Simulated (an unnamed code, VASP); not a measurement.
# O in VASP and in the unnamed code

```
O
1.0
     9.00000    0.00000    0.00000
     0.00000    9.50000    0.00000
     0.00000    0.00000   10.00000
O
2
Direct
  0.50000 0.50000 0.44001
  0.50000 0.50000 0.55999
```

Alike in both runs: functional LDA; k mesh 1 × 1 × 1; collinear spin.

The unnamed code relaxed the structure, and its values are those at the end. VASP's run is a single point on that final structure, the one shown.

```csv
,VASP,unnamed code
version,VASP 6.6.1,unnamed code
potentials or method,"VASP PAW LDA potentials, release 64 (O), cutoff 520 eV","plane waves, PAW"
occupations,"methfessel-paxton of order 1, width 0.05 eV","cold, width 0.05 eV"
valence electrons in the cell,12,12
```

|  | VASP | unnamed code | unnamed code less VASP |
| --- | --- | --- | --- |
| rms of the force components (eV/Å) | 1.036 | 0.001 | -1.0351 |
| net moment per atom (μB) | 1.00 | 1.00 | 0.000 |
| size of the moment on the site where the two differ most (μB) | 0.80 | 0.55 | -0.257 |

LDA's correlation is that of Perdew and Zunger in VASP and of Perdew and Wang (1992) in the unnamed code. Site moments also hang on the region over which each program counts them. The unnamed code's warnings: end state compared, stress scf threshold loose.

Noted on VASP's run: the standard files for N, O and F lose accuracy on very short bonds.
